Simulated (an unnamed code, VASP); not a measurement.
## TePb in VASP and in the unnamed code

POSCAR

```
TePb
1.0
    0.0000000000      3.2841760309      3.2841760309
    3.2841760309      0.0000000000      3.2841760309
    3.2841760309      3.2841760309      0.0000000000
Pb Te
1 1
Direct
    0.0000000000      0.0000000000      0.0000000000
    0.5000000000      0.5000000000      0.5000000000
```

File INCAR.step1:

```
SYSTEM = TePb
PREC = Accurate ; ENCUT = 520
EDIFF = 1E-5 ; ISMEAR = 0
SIGMA = 0.01 ; LREAL = .FALSE.
LASPH = .TRUE. ; NELM = 60
ALGO = Normal ; ISIF = 2
LWAVE = .TRUE. ; LCHARG = .FALSE.
GGA = PE ; NBANDS = 17
```

File INCAR.step2:

```
SYSTEM = TePb
PREC = Accurate ; ENCUT = 520
EDIFF = 1E-7 ; ISMEAR = 0
SIGMA = 0.01 ; LREAL = .FALSE.
LASPH = .TRUE. ; NELM = 60
ALGO = Normal ; ISIF = 2
LWAVE = .FALSE. ; LCHARG = .FALSE.
GGA = PE ; LHFCALC = .TRUE.
HFSCREEN = 0.2079 ; PRECFOCK = Normal
ISTART = 1 ; NBANDS = 17
```

File KPOINTS:

```
regular mesh
0
G
  4 4 4
  0 0 0
```

Input for the unnamed code:

```yaml
crystal:
  lattice:
    - [0.0, 3.2841760309, 3.2841760309]
    - [3.2841760309, 0.0, 3.2841760309]
    - [3.2841760309, 3.2841760309, 0.0]
  atoms:
    - { symbol: Pb, position: [0.0, 0.0, 0.0] }
    - { symbol: Te, position: [0.5, 0.5, 0.5] }
kpoints:
  mp_grid: { grid: [4, 4, 4] }
  band_path:
    path:
      - [0.0, 0.0, 0.0]
      - [0.5, 0.0, 0.5]
      - [0.625, 0.25, 0.625]
      - [0.375, 0.375, 0.75]
      - [0.5, 0.5, 0.5]
      - [0.5, 0.25, 0.75]
    npoints: 1
hamiltonian:
  xc: hse06
scf:
  occupations: { method: fixed }
  n_extra_bands: 4
output:
  forces: true
  stress: true
  eigenvalues: true
```

Change from the starting cell: hydrostatic strain +0.5%.

Alike in both runs: task single point; functional HSE06; k mesh 4 × 4 × 4; no spin polarisation.

```csv
,VASP,unnamed code
version,VASP 6.6.1,unnamed code
potentials or method,"VASP PAW PBE potentials, release 64 (Pb_d, Te)","plane waves, PAW"
plane-wave cutoff (eV),520,420
occupations,"gaussian, width 0.01 eV",fixed
valence electrons in the cell,20,30
```

The unnamed code gave:

| Quantity | Value |
| --- | --- |
| gap on the k mesh at the Fermi level (eV) | 1.24 |
| pressure (GPa) | -0.9 |

Question: What did VASP give for the same quantities?

Answer: gap on the k mesh at the Fermi level (eV): 1.20; pressure (GPa): -1.1.

VASP's potentials hold 20 valence electrons a cell and the unnamed code's 30, so a difference there can come from the potentials and not from the codes. The unnamed code's warnings: stress exchange threshold loose, stress scf threshold loose.

Spin-orbit coupling is off throughout.
